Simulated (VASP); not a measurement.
A run of VASP 6.6.1:

The input INCAR:

```
SYSTEM = Re
PREC = Accurate ; ENCUT = 600
EDIFF = 1E-6 ; ISMEAR = 0
SIGMA = 0.1 ; LREAL = .FALSE.
LASPH = .TRUE. ; NELM = 60
ALGO = Fast ; ISIF = 4
LWAVE = .FALSE. ; LCHARG = .FALSE.
GGA = PS ; IBRION = 2
NSW = 50 ; EDIFFG = -0.01
```

Contents of KPOINTS:

```
regular mesh
0
G
  18 18 10
  0 0 0
```

Contents of POSCAR:

```
Re
1.0
    2.7225826358      0.0000000000      0.0000000000
   -1.3612913179      2.3578257265      0.0000000000
    0.0000000000      0.0000000000      4.3983178954
Re
2
Direct
    0.3333333333      0.6666666667      0.2500000000
    0.6666666667      0.3333333333      0.7500000000
```

Potentials or basis: VASP PAW PBE potentials, release 64 (Re).

The run is started by

```console
$ cat potpaw_PBE.64/Re/POTCAR > POTCAR
$ mpirun -np 1 vasp_std > vasp.out
```

Hardware: 1 thread of Intel(R) Xeon(R) 6975P-C (Granite Rapids), on a shared host.

**Question.** How long does it take, and how much memory?

**Answer.** Run time: 34 s on 1 thread of Intel(R) Xeon(R) 6975P-C (Granite Rapids), on a shared host, peak memory 0.21 GiB. Counts: scf iterations 15, k points 222, ion steps 1.
